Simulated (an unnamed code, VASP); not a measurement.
Os in VASP and in the unnamed code

```
Os
1.0
     0.00000    2.52717    2.52717
     2.52717    0.00000    2.52717
     2.52717    2.52717    0.00000
Os
2
Cartesian
  2.5272 2.5272 2.5272
  3.7907 3.7907 3.7907
```

Alike in both runs: task relaxation of cell and atoms; functional PBE; k mesh 6 × 6 × 6; occupations gaussian, width 0.1 eV; no spin polarisation.

```csv
,VASP,unnamed code
version,VASP 6.6.1,unnamed code
potentials or method,"VASP PAW PBE potentials, release 64 (Os), cutoff 600 eV","scalar-relativistic, plane waves, PAW"
valence electrons in the cell,16,32
```

The unnamed code gave:

```
gap on the k mesh at the Fermi level, each at its own relaxed structure (eV) : none
relaxed volume (Å³/atom)                                                     : 21.42
relaxed cell length with the largest relative difference (Å)                 : 3.928
```

Question: Which values does VASP return?

Answer: gap on the k mesh at the Fermi level, each at its own relaxed structure (eV): none; relaxed volume (Å³/atom): 21.28; relaxed cell length with the largest relative difference (Å): 3.919.

A gap of «none» marks a metal or a gap that the smearing closes. VASP's potentials hold 16 valence electrons a cell and the unnamed code's 32, so a difference there can come from the potentials and not from the codes.

Neither program's run includes spin-orbit coupling. Noted on VASP's run: the volume moved by over 15 %.
